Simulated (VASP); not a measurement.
# AlAs (Imm2) in VASP: further runs

The runs below take AlAs through single point, with PBEsol.

Everything below comes from runs of VASP 6.6.1. Logs are shortened: lines on timing, memory, paths and dates and some standing lists are left out, and cuts for length are marked.

### Step 1. The cell of the first run

It takes space group Imm2 (No. 44, orthorhombic). The conventional cell has a = 3.972 Å, b = 4.013 Å, c = 5.702 Å, α = 90.00°, β = 90.00°, γ = 90.00°. Al (site symmetry mm2) has 4 As at 2.45 to 2.46 Å within 3.2 Å. As (site symmetry mm2) has 4 Al at 2.45 to 2.46 Å within 3.2 Å.

### Step 2. Single point, PBEsol, non-collinear spin, zero start, spin-orbit coupling

Contents of INCAR:

```
PREC = Accurate
ENCUT = 500
EDIFF = 1E-6
ISMEAR = 0
SIGMA = 0.01
LREAL = F
LASPH = T
NELM = 200
ALGO = Normal
ISIF = 2
LWAVE = F
LCHARG = T
LNONCOLLINEAR = T
MAGMOM = 0 0 0 0 0 0
LORBIT = 11
LSORBIT = T
GGA_COMPAT = F
LORBMOM = T
GGA = PS
LVHAR = T
NBANDS = 20
```

Contents of KPOINTS:

```
Automatic mesh
0
Gamma
  8 8 8
```

Contents of POSCAR:

```
AlAs
1.0
   -0.0145656827      2.8233923818      2.8509932873
    2.8233923818     -0.0145656827      2.8509932873
    2.8088266992      2.8088266992      0.0000000000
Al As
1 1
Direct
   -0.0007879930     -0.0007879930      0.0007879930
    0.2507879930      0.2507879930      0.2492120070
```

Potentials or basis: VASP PAW PBE potentials, release 64 (Al, As).

Command:

```sh
cat potpaw_PBE.64/Al/POTCAR potpaw_PBE.64/As/POTCAR > POTCAR
mpirun -np 1 vasp_ncl > vasp.out
```

OUTCAR:

```text
PREC = Accurate
   ENCUT = 500
   EDIFF = 1E-6
   ISMEAR = 0
   LREAL = F
   LASPH = T
   NELM = 200
   ISIF = 2
   LNONCOLLINEAR = T
   LORBIT = 11
   LSORBIT = T
   GGA = PS

 ion  position               nearest neighbor table
   1  0.999  0.999  0.001-   2 2.45   2 2.45   2 2.46   2 2.46
   2  0.251  0.251  0.249-   1 2.45   1 2.45   1 2.46   1 2.46

  LATTYP: Found a body centered orthorhombic cell.
 ALAT       =     3.9722808124
 B/A-ratio  =     1.0103713644
 C/A-ratio  =     1.4354439789

  Lattice vectors:

 A1 = (   0.0145656827,  -2.8233923818,  -2.8509932873)
 A2 = (  -0.0145656826,   2.8233923819,  -2.8509932873)
 A3 = (   2.8233923818,  -0.0145656827,   2.8509932873)

Analysis of symmetry for initial positions (statically):
=====================================================================
 Subroutine PRICEL returns:
 Original cell was already a primitive cell.

 Routine SETGRP: Setting up the symmetry group for a
 body centered orthorhombic supercell.

 Subroutine GETGRP returns: Found  4 space group operations
 (whereof  4 operations were pure point group operations)
 out of a pool of  8 trial point group operations.

The static configuration has the point symmetry C_2v.

Analysis of symmetry for dynamics (positions and initial velocities):
=====================================================================
 Subroutine PRICEL returns:
 Original cell was already a primitive cell.

 Routine SETGRP: Setting up the symmetry group for a
 body centered orthorhombic supercell.

 Subroutine GETGRP returns: Found  4 space group operations
 (whereof  4 operations were pure point group operations)
 out of a pool of  8 trial point group operations.

The dynamic configuration has the point symmetry C_2v.

Analysis of structural, dynamic, and magnetic symmetry:
=====================================================================
 Subroutine PRICEL returns:
 Original cell was already a primitive cell.

 Routine SETGRP: Setting up the symmetry group for a
 body centered orthorhombic supercell.

 Subroutine GETGRP returns: Found  4 space group operations
 (whereof  4 operations were pure point group operations)
 out of a pool of  8 trial point group operations.

The overall configuration has the point symmetry C_2v.

 Subroutine INISYM returns: Found  4 space group operations
 (whereof  4 operations are pure point group operations),
 and found     1 'primitive' translations

----------------------------------------------------------------------------------------

                                     Primitive cell

  volume of cell :      45.4524

  direct lattice vectors                    reciprocal lattice vectors
    -0.014565683  2.823392382  2.850993287    -0.176183012  0.176183012  0.175377474
     2.823392382 -0.014565683  2.850993287     0.176183012 -0.176183012  0.175377474
     2.808826699  2.808826699  0.000000000     0.178010270  0.178010270 -0.175377474

  length of vectors
     4.012470489  4.012470489  3.972280812     0.304693560  0.304693560  0.306810317

  position of ions in fractional coordinates (direct lattice)
     0.999212007  0.999212007  0.000787993
     0.250787993  0.250787993  0.249212007

  ion indices of the primitive-cell ions
   primitive index   ion index
                 1           1
                 2           2

----------------------------------------------------------------------------------------

 KPOINTS: Automatic mesh

Automatic generation of k-mesh.
 Grid dimensions read from file:
 generate k-points for:    8    8    8

 Generating k-lattice:

  Cartesian coordinates                     Fractional coordinates (reciprocal lattice)
    -0.022022877  0.022022877  0.021922184     0.125000000  0.000000000  0.000000000
     0.022022877 -0.022022877  0.021922184     0.000000000  0.125000000  0.000000000
[... 91 lines left out ...]
  volume of cell :       45.45
 maximum number of plane-waves:      2344
 NGX is ok and might be reduce to    30
   NGX = 15   NGY = 15   NGZ = 15

 number of electron       8.0000000 magnetization       0.0000000      0.0000000      0.0000000

 number of electron       8.0000000 magnetization      -0.0000000      0.0000000     -0.0000000

 number of electron       8.0000000 magnetization       0.0000000     -0.0000000      0.0000000

 Free energy of the ion-electron system (eV)
  ---------------------------------------------------
  ext. energy  EPLUGINS =         0.00000000
  ---------------------------------------------------
  free energy    TOTEN  =       -10.07419155 eV

  energy without entropy =      -10.07419155  energy(sigma->0) =      -10.07419155

 E-fermi :   4.0235     XC(G=0):  -9.1871

 val. band max:        3.9170534875   @ k =   0.0000   0.0000   0.0000
 cond. band min:       5.0899477850   @ k =   0.5000  -0.0000   0.5000
 fundamental gap:      1.1728942975
 Fermi energy:         4.0234778442

 k-point     1 :       0.0000    0.0000    0.0000
  band No.  band energies     occupation
      1      -8.0906      1.00000
      2      -8.0906      1.00000
      3       3.5789      1.00000
      4       3.5789      1.00000
      5       3.8488      1.00000
      6       3.8488      1.00000
[... 541 lines left out ...]
     19      14.8077      0.00000
     20      14.8135      0.00000

 [... further k-points ...]
[... 5 lines left out ...]
  --------------------------------------------------------------------------------------
  -------------------------------------------------------------------------------------
  Total        0.2388492      0.2388492      0.0876469      0.1529264     -0.0000000     -0.0000000
  in kB        8.4193255      8.4193255      3.0895113      5.3905872     -0.0000000     -0.0000000
  external PRESSURE =       6.6427208 kB  Pullay stress =       0.0000000 kB

 VOLUME and BASIS-vectors are now :
 -----------------------------------------------------------------------------
  energy-cutoff  :      500.00
  volume of cell :       45.45
      direct lattice vectors                 reciprocal lattice vectors
    -0.014565683  2.823392382  2.850993287    -0.176183012  0.176183012  0.175377474
     2.823392382 -0.014565683  2.850993287     0.176183012 -0.176183012  0.175377474
     2.808826699  2.808826699  0.000000000     0.178010270  0.178010270 -0.175377474

 POSITION                                       TOTAL-FORCE (eV/Angst)
 -----------------------------------------------------------------------------------
      2.80883      2.80883      5.69749         0.000000      0.000000     -0.000285
      1.40441      1.40441      1.42999        -0.000000     -0.000000      0.000285
 -----------------------------------------------------------------------------------
    total drift:                               -0.000000     -0.000000      0.000016

  FREE ENERGIE OF THE ION-ELECTRON SYSTEM (eV)
  ---------------------------------------------------
  free  energy   TOTEN  =       -10.0741915468 eV

  energy  without entropy=      -10.0741915468  energy(sigma->0) =      -10.07419155

 orbital moment (x)

 # of ion     p       d       tot
 ----------------------------------------
  1         0.000   0.000   0.000
  2         0.000   0.000   0.000
 ----------------------------------------
            0.000   0.000   0.000

 orbital moment (y)

 # of ion     p       d       tot
 ----------------------------------------
  1         0.000   0.000   0.000
  2        -0.000  -0.000  -0.000
 ----------------------------------------
           -0.000  -0.000  -0.000

 orbital moment (z)

 # of ion     p       d       tot
 ----------------------------------------
  1         0.000   0.000   0.000
  2         0.000  -0.000  -0.000
 ----------------------------------------
            0.000  -0.000  -0.000

 Spin-Orbit-Coupling matrix elements

 Ion:    1  E_soc:     -0.0001868
 l=   1
     0.0000000    -0.0000310    -0.0000313
    -0.0000310     0.0000000    -0.0000310
    -0.0000313    -0.0000310     0.0000000
 l=   2
     0.0000000     0.0000000     0.0000000     0.0000000     0.0000000
     0.0000000     0.0000000     0.0000000     0.0000000     0.0000000
     0.0000000     0.0000000     0.0000000     0.0000000     0.0000000
     0.0000000     0.0000000     0.0000000     0.0000000     0.0000000
     0.0000000     0.0000000     0.0000000     0.0000000     0.0000000
 l=   3
     0.0000000     0.0000000     0.0000000     0.0000000     0.0000000     0.0000000     0.0000000
     0.0000000     0.0000000     0.0000000     0.0000000     0.0000000     0.0000000     0.0000000
     0.0000000     0.0000000     0.0000000     0.0000000     0.0000000     0.0000000     0.0000000
     0.0000000     0.0000000     0.0000000     0.0000000     0.0000000     0.0000000     0.0000000
     0.0000000     0.0000000     0.0000000     0.0000000     0.0000000     0.0000000     0.0000000
     0.0000000     0.0000000     0.0000000     0.0000000     0.0000000     0.0000000     0.0000000
     0.0000000     0.0000000     0.0000000     0.0000000     0.0000000     0.0000000     0.0000000

 Ion:    2  E_soc:     -0.0228563
 l=   1
     0.0000000    -0.0037976    -0.0038082
    -0.0037976     0.0000000    -0.0037976
    -0.0038082    -0.0037976     0.0000000
 l=   2
     0.0000000    -0.0000039     0.0000000    -0.0000039    -0.0000044
    -0.0000039     0.0000000    -0.0000032    -0.0000039    -0.0000011
     0.0000000    -0.0000032     0.0000000    -0.0000032     0.0000000
    -0.0000039    -0.0000039    -0.0000032     0.0000000    -0.0000011
    -0.0000044    -0.0000011     0.0000000    -0.0000011     0.0000000
 l=   3
     0.0000000     0.0000000     0.0000000     0.0000000     0.0000000     0.0000000     0.0000000
     0.0000000     0.0000000     0.0000000     0.0000000     0.0000000     0.0000000     0.0000000
     0.0000000     0.0000000     0.0000000     0.0000000     0.0000000     0.0000000     0.0000000
     0.0000000     0.0000000     0.0000000     0.0000000     0.0000000     0.0000000     0.0000000
     0.0000000     0.0000000     0.0000000     0.0000000     0.0000000     0.0000000     0.0000000
     0.0000000     0.0000000     0.0000000     0.0000000     0.0000000     0.0000000     0.0000000
     0.0000000     0.0000000     0.0000000     0.0000000     0.0000000     0.0000000     0.0000000

 total charge

# of ion       s       p       d       tot
------------------------------------------
    1        0.403   0.367   0.000   0.770
    2        1.197   1.681   0.024   2.903
--------------------------------------------------
tot          1.600   2.048   0.024   3.672

 magnetization (x)

# of ion       s       p       d       tot
------------------------------------------
    1        0.000   0.000   0.000   0.000
    2        0.000  -0.000   0.000  -0.000
--------------------------------------------------
tot          0.000   0.000   0.000   0.000

 magnetization (y)

# of ion       s       p       d       tot
------------------------------------------
    1        0.000  -0.000   0.000   0.000
    2        0.000   0.000  -0.000   0.000
--------------------------------------------------
tot          0.000  -0.000  -0.000   0.000

 magnetization (z)

# of ion       s       p       d       tot
------------------------------------------
    1        0.000   0.000   0.000   0.000
    2        0.000   0.000   0.000   0.000
--------------------------------------------------
tot          0.000   0.000   0.000   0.000
```

Run time: 5.1 min. Hardware: 1 thread of Oxide Virtual Turin-like, shared host; peak memory 0.38 GiB.

Results:

```
Free energy                                           : -10.0742 eV
Pressure                                              : 0.7 GPa
Net moment                                            : 0.00 μB per cell
Valence electrons inside the program's atomic spheres : Al 0.77; As 2.90
```

Stress tensor (GPa, compression positive):
```
0.84 0.54 0.00
0.54 0.84 0.00
0.00 0.00 0.31
```

Moments on the atoms (μB; x, y, z):
```
Al  0.00 0.00 0.00
As  0.00 0.00 0.00
```

Caveat: the PAW data sets were made with another functional, which shifts forces and pressure a little.

### Step 3. Single point, PBEsol, non-collinear spin, zero start, spin-orbit coupling

Contents of INCAR:

```
SYSTEM = AlAs
PREC     = Accurate       ! precision mode
ENCUT    = 500            ! plane-wave cutoff, eV
EDIFF    = 1E-6           ! SCF threshold, eV
ISMEAR   = 0              ! smearing method
SIGMA    = 0.01           ! smearing width, eV
LREAL    = .False.        ! projectors in reciprocal space
LASPH    = .True.         ! aspherical terms in the spheres
NELM     = 200            ! most SCF steps
ALGO     = Normal         ! electronic algorithm
ISIF     = 2              ! what is computed and relaxed
LWAVE    = .False.        ! write WAVECAR
LCHARG   = .False.        ! write CHGCAR
LNONCOLLINEAR= .True.         ! non-collinear magnetism
MAGMOM   = 0 0 0 0 0 0    ! initial moments
LORBIT   = 11             ! projections on sites
LSORBIT  = .True.         ! spin-orbit coupling
GGA_COMPAT= .False.      
LORBMOM  = .True.       
GGA      = PS             ! functional
NBANDS   = 20             ! bands
```

Contents of KPOINTS:

```
regular mesh
0
Gamma
  8 8 8
  0 0 0
```

POSCAR is that of step 2.

Potentials or basis: VASP PAW PBE potentials, release 64 (Al, As).

Command:

```sh
cat potpaw_PBE.64/Al/POTCAR potpaw_PBE.64/As/POTCAR > POTCAR
mpirun -np 1 vasp_ncl > vasp.out
```

It took 4.7 min on 1 thread of Oxide Virtual Turin-like, shared host; peak memory 0.38 GiB.

It converged, with:

```
Free energy                                           : -10.0742 eV
Pressure                                              : 0.7 GPa
Net moment                                            : 0.00 μB per cell
Valence electrons inside the program's atomic spheres : Al 0.77; As 2.90
```

Stress tensor (GPa, compression positive):
```
0.84 0.54 0.00
0.54 0.84 0.00
0.00 0.00 0.31
```

Moments on the atoms (μB; x, y, z):
```
Al  0.00 0.00 0.00
As  0.00 0.00 0.00
```

Caveat: the PAW data sets were made with another functional, which shifts forces and pressure a little.
